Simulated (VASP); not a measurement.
Nb: single point with PBE

The system is Nb.

```
Nb
1.0
    -1.70195    1.70195    1.70195
     1.70195   -1.70195    1.70195
     1.70195    1.70195   -1.70195
Nb
1
Direct
  0.00000 0.00000 0.00000
```

* Program: VASP 6.6.1
* Task: single point
* Functional: PBE
* Potentials or basis: VASP PAW PBE potentials, release 64 (Nb_sv)
* Cutoff: 500 eV
* k mesh: 10 × 10 × 10
* Occupations: fermi-dirac, width 0.1 eV
* Spin: no spin polarisation

```
Pressure               : -11.7 GPa
Band gap on the k mesh : zero (an odd number of electrons rules out a gap without spin polarisation)
```

Levels at points of the mesh, in eV from the Fermi level:
| k point | band 4 | band 5 | band 6 | band 7 | band 8 | band 9 |
| --- | --- | --- | --- | --- | --- | --- |
| (0.00, 0.00, 0.00) | -30.00 | -5.78 | 0.35 | 0.35 | 0.35 | 2.97 |
| (0.50, 0.00, 0.00) | -30.01 | -3.39 | -1.44 | 1.86 | 2.95 | 3.56 |
| (0.50, 0.50, 0.50) | -30.70 | -3.26 | -3.26 | 4.97 | 4.97 | 4.97 |

It took 6.1 s on 1 thread of Intel Xeon 8481C, with other jobs on the host, peak memory 0.14 GiB.

Caveat: the cell stands under tension.
